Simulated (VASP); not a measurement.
SnO2, 3 atoms in the cell. It takes space group R-3m (No. 166, trigonal). Conventional cell: a = 3.234 Å, b = 3.234 Å, c = 15.158 Å, α = 90.00°, β = 90.00°, γ = 120.00°. Sn (site symmetry -3m) has 6 O at 2.15 Å within 2.8 Å. Within 2.9 Å of O (site symmetry 3m) lie 3 Sn at 2.15 Å and 3 O at 2.84 Å.  This cell differs from its parent crystal: strain +0.0525 x Voigt [0, 0, 1, 0, 0, 0].

- Program: VASP 6.6.1
- Task: single point
- Functional: r2SCAN
- Potentials or basis: VASP PAW PBE potentials, release 64 (Sn_d, O)
- Cutoff: 520 eV
- k mesh: 12 × 12 × 12
- Occupations: gaussian, width 0.05 eV
- Spin: no spin polarisation
- Dipole correction: no
- Further INCAR settings: ALGO = Normal; EDIFF = 1e-06; NBANDS = 20

Potentials or basis: VASP PAW PBE potentials, release 64 (Sn_d, O).

Launch:

```console
$ cat potpaw_PBE.64/Sn_d/POTCAR potpaw_PBE.64/O/POTCAR > POTCAR
$ cp INCAR.step1 INCAR
$ mpirun -np 1 vasp_std > vasp.out
$ cp INCAR.step2 INCAR
$ mpirun -np 1 vasp_std > vasp.out
```

Hardware: 1 thread of Intel Xeon 8259CL, with other jobs on the host.

Problem. How long does it take, and how much memory?

Solution. Run time: 18 min on 1 thread of Intel Xeon 8259CL, on a shared host, peak memory 0.37 GiB. Counts: k points 189.
